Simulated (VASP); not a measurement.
The system is Zn.

```
Zn
1.0
     2.67000    0.00000    0.00000
    -1.33500    2.31229    0.00000
     0.00000    0.00000    4.96600
Zn
2
Cartesian
  0.0000 1.5415 1.2415
  1.3350 0.7708 3.7245
```

* Program: VASP 6.6.1
* Task: relaxation of cell and atoms
* Functional: r2SCAN
* Potentials or basis: VASP PAW PBE potentials, release 64 (Zn)
* Cutoff: 600 eV
* k mesh: 11 × 11 × 5
* Occupations: gaussian, width 0.05 eV
* Spin: no spin polarisation

At the start: pressure -4.5 GPa; volume 15.33 Å³/atom.

Problem. Where does the relaxation end?

Solution. Over 13 steps the energy falls by 30.9 meV/atom and the volume is 14.17 Å³/atom (-7.5 %); space group P6_3/mmc (No. 194, to 0.1 Å) before and after.

Step by step:
```
step  energy change (eV)  largest force (eV/Å)  pressure (GPa)  volume (Å³)
   1              0.0000                0.0000           -4.46        30.66
   2             -0.0313                0.0000            0.11        28.80
   3             -0.0313                0.0000            0.20        28.77
   4             -0.0354                0.0000           -0.04        28.74
   5             -0.0545                0.0000           -0.45        28.64
   6             -0.0600                0.0000            0.14        28.37
   7             -0.0600                0.0000           -0.53        28.49
   8             -0.0604                0.0000           -0.44        28.47
   9             -0.0617                0.0000           -0.21        28.42
  10             -0.0616                0.0000           -0.26        28.43
  11             -0.0617                0.0000            0.57        28.19
  12             -0.0618                0.0000            0.24        28.28
  13             -0.0618                0.0000            0.02        28.35
```

Final structure:
```
CELL_PARAMETERS angstrom
2.70014 0.00000 0.00000
-1.35007 2.33839 0.00000
0.00000 0.00000 4.48992
ATOMIC_POSITIONS crystal
Zn 0.33333 0.66667 0.25000
Zn 0.66667 0.33333 0.75000
```

Caveat: the PAW data sets were made with another functional, which shifts forces and pressure a little.

The r2SCAN cell relaxation behind this (2 atoms in its input) took 13 min of wall time on one MPI rank of Intel Xeon Platinum 8488C (Sapphire Rapids). Command: `mpirun -np 1 vasp_std > vasp.out`. The host was shared with other jobs.
